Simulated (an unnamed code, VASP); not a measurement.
## One calculation of InAsH2, two programs

```
In As H
1.0
     4.35829    0.00000    0.00000
    -2.17915    3.77439    0.00000
     0.00000    0.00000   22.11590
In As H
1 1 2
Direct
  0.33333 0.66667 0.51461
  0.66667 0.33333 0.47563
  0.33333 0.66667 0.59305
  0.66667 0.33333 0.40695
```

Alike in both runs: task single point; functional PBE; dispersion D3(BJ); k mesh 27 × 27 × 1; occupations gaussian, width 0.05 eV; no spin polarisation.

```csv
,VASP,unnamed code
version,VASP 6.6.1,unnamed code
potentials or method,"VASP PAW PBE potentials, release 64 (In_d, As, H)","scalar-relativistic, plane waves, PAW"
plane-wave cutoff (eV),400,600
valence electrons in the cell,20,30
```

VASP gave:

```
gap on the k mesh at the Fermi level (eV) : 1.42
rms of the force components (eV/Å)        : 0.036
```

Question: What did the unnamed code give for the same quantities?

Answer: gap on the k mesh at the Fermi level (eV): 1.42; rms of the force components (eV/Å): 0.003.

Atom by atom the forces differ by 0.037 eV/Å (rms over components). VASP's potentials hold 20 valence electrons a cell and the unnamed code's 30, so a difference there can come from the potentials and not from the codes. The unnamed code's warnings: xc potential rough in thin density.

How long it took:

|  | VASP | unnamed code |
| --- | --- | --- |
| wall time | not given | 39 s |
| run on | 1 core | 1 thread |
| processor | Intel Xeon 8259CL | AMD EPYC 9R45 (Zen 5) |
| launch command | `mpirun -np 1 vasp_std > vasp.out` | `dft run input.yaml --threads 1 --pin off --max-ram 2211MiB --backend cpu --events-out ev --progress --plain --runs-dir out` |

Each time is that of a single run on a shared host, so it is rough. A run may also have computed things that aren't shown. The unnamed code was a development build.
